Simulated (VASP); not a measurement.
# TaC (Fm-3m) in VASP: notebook, part 2 of 2

VASP 6.6.1. Earlier steps stand in the parts before.

## 4. Single point, LDA

This run uses another cell than the first one, of 10.75 Å³/atom.

INCAR

```
SYSTEM = TaC
PREC = Accurate ; ENCUT = 600
EDIFF = 1E-6 ; ISMEAR = 0
SIGMA = 0.1 ; LREAL = .False.
LASPH = .True. ; NELM = 120
ALGO = Normal ; ISIF = 2
LWAVE = .False. ; LCHARG = .False.
GGA = CA ; NBANDS = 14
GGA_COMPAT = .False.
```

KPOINTS

```
Automatic mesh
0
Gamma
  16 16 16
  0 0 0
```

POSCAR

```
TaC
1.0
    0.0000000000      2.2068634361      2.2068634361
    2.2068634361      0.0000000000      2.2068634361
    2.2068634361      2.2068634361      0.0000000000
Ta C
1 1
Direct
    0.0000000000      0.0000000000      0.0000000000
    0.5000000000      0.5000000000      0.5000000000
```

Potentials or basis: VASP PAW LDA potentials, release 64 (Ta_pv, C).

Command:

```sh
$ cat potpaw_LDA.64/Ta_pv/POTCAR potpaw_LDA.64/C/POTCAR > POTCAR
$ mpirun -np 1 vasp_std > vasp.out
```

OUTCAR:

```text
SYSTEM = TaC
   PREC = Accurate
   ENCUT = 600
   EDIFF = 1E-6
   ISMEAR = 0
   LREAL = .False.
   LASPH = .True.
   NELM = 120
   ISIF = 2
   GGA = CA

 ion  position               nearest neighbor table
   1  0.000  0.000  0.000-   2 2.21   2 2.21   2 2.21   2 2.21   2 2.21   2 2.21
   2  0.500  0.500  0.500-   1 2.21   1 2.21   1 2.21   1 2.21   1 2.21   1 2.21

  LATTYP: Found a face centered cubic cell.
 ALAT       =     4.4137268722

  Lattice vectors:

 A1 = (   0.0000000000,   2.2068634361,   2.2068634361)
 A2 = (   2.2068634361,   0.0000000000,   2.2068634361)
 A3 = (   2.2068634361,   2.2068634361,   0.0000000000)

Analysis of symmetry for initial positions (statically):
=====================================================================
 Subroutine PRICEL returns:
 Original cell was already a primitive cell.

 Routine SETGRP: Setting up the symmetry group for a
 face centered cubic supercell.

 Subroutine GETGRP returns: Found 48 space group operations
 (whereof 48 operations were pure point group operations)
 out of a pool of 48 trial point group operations.

The static configuration has the point symmetry O_h .

Analysis of symmetry for dynamics (positions and initial velocities):
[... 166 lines left out ...]

 k-point     1 :       0.0000    0.0000    0.0000
  band No.  band energies     occupation
      1     -26.1821      2.00000
      2     -26.1821      2.00000
      3     -26.1821      2.00000
      4      -6.2209      2.00000
      5       7.1716      2.00000
      6       7.1716      2.00000
      7       7.1716      2.00000
      8       8.1487      2.00000
      9       8.1487      2.00000
     10       8.1487      2.00000
     11       9.2487      0.00000
     12       9.2487      0.00000
     13      15.6852      0.00000
     14      18.7452      0.00000
[... 377 lines left out ...]
      1     -26.2607      2.00000
      2     -26.2042      2.00000
      3     -26.1846      2.00000
      4      -5.9142      2.00000
      5       6.0996      2.00000
      6       6.2579      2.00000
      7       6.4207      2.00000
      8       7.3455      2.00000
      9       8.3021      1.99967
     10       8.9338      0.00000
     11      10.2830      0.00000
     12      11.4331      0.00000
     13      16.2185      0.00000
     14      19.4999      0.00000

 [... further k-points ...]
[... 5 lines left out ...]
  --------------------------------------------------------------------------------------
  -------------------------------------------------------------------------------------
  Total        0.2353797      0.2353797      0.2353797      0.0000000      0.0000000      0.0000000
  in kB       17.5437792     17.5437792     17.5437792      0.0000000      0.0000000      0.0000000
  external PRESSURE =      17.5437792 kB  Pullay stress =       0.0000000 kB

 VOLUME and BASIS-vectors are now :
 -----------------------------------------------------------------------------
  energy-cutoff  :      600.00
  volume of cell :       21.50
      direct lattice vectors                 reciprocal lattice vectors
     0.000000000  2.206863436  2.206863436    -0.226565900  0.226565900  0.226565900
     2.206863436  0.000000000  2.206863436     0.226565900 -0.226565900  0.226565900
     2.206863436  2.206863436  0.000000000     0.226565900  0.226565900 -0.226565900

 POSITION                                       TOTAL-FORCE (eV/Angst)
 -----------------------------------------------------------------------------------
      0.00000      0.00000      0.00000         0.000000     -0.000000      0.000000
      2.20686      2.20686      2.20686        -0.000000      0.000000     -0.000000
 -----------------------------------------------------------------------------------
    total drift:                                0.000000      0.000000      0.000000

  FREE ENERGIE OF THE ION-ELECTRON SYSTEM (eV)
  ---------------------------------------------------
  free  energy   TOTEN  =       -24.2952348621 eV

  energy  without entropy=      -24.2935155281  energy(sigma->0) =      -24.29437520
```

stdout:

```text
POSCAR found type information on POSCAR TaC
 POSCAR found :  2 types and       2 ions
 scaLAPACK will be used
 LDA part: xc-table for (Slater(with rela. corr.)+CA(PZ))
 , standard interpolation
 POSCAR, INCAR and KPOINTS ok, starting setup
 FFT: planning ... GRIDC
 FFT: planning ... GRID_SOFT
 FFT: planning ... GRID
 WAVECAR not read
 entering main loop
```

It took 3.3 min on 1 thread of Intel Xeon 8259CL, shared host; peak memory 0.16 GiB.

Results:

```
Free energy            : -24.2952 eV
Pressure               : 1.8 GPa
Band gap on the k mesh : zero (an odd number of electrons rules out a gap without spin polarisation)
```

Levels at points of the mesh, in eV from the Fermi level:
```csv
k point,band 6,band 7,band 8,band 9,band 10,band 11
"(0.00, 0.00, 0.00)",-1.38,-1.38,-0.41,-0.41,-0.41,0.69
"(0.50, 0.00, 0.00)",-5.58,-5.58,2.83,2.83,3.87,5.66
"(0.50, 0.50, 0.00)",-4.47,-1.65,-1.65,2.73,4.26,4.26
```

Caveat: spin-orbit coupling is left out, which moves the levels of the heavy elements; an odd number of electrons without spin polarisation forces a metal; a magnetic or distorted state may lie lower.

## 5. The runs side by side

```tsv
cell	smearing	gap on the mesh (eV)	pressure (GPa)
a = 3.092 Å, angles 60.0°, 2 atoms	fermi-dirac 0.15 eV	none	13.0
a = 3.101 Å, angles 60.0°, 2 atoms	fermi-dirac 0.15 eV	none	9.4
a = 3.121 Å, angles 60.0°, 2 atoms	gaussian 0.1 eV	none	1.8
```

Alike in all rows: task single point; level LDA; potentials or basis VASP PAW LDA potentials, release 64 (Ta_pv, C); no spin polarisation; k mesh 16 × 16 × 16; cutoff (eV) 600.

Caveats: spin-orbit coupling is left out, which moves the levels of the heavy elements; an odd number of electrons without spin polarisation forces a metal; a magnetic or distorted state may lie lower; the cell stands under pressure (at least some runs).

Total energies depend on the potentials used, so only differences within one code and one set of settings carry meaning.
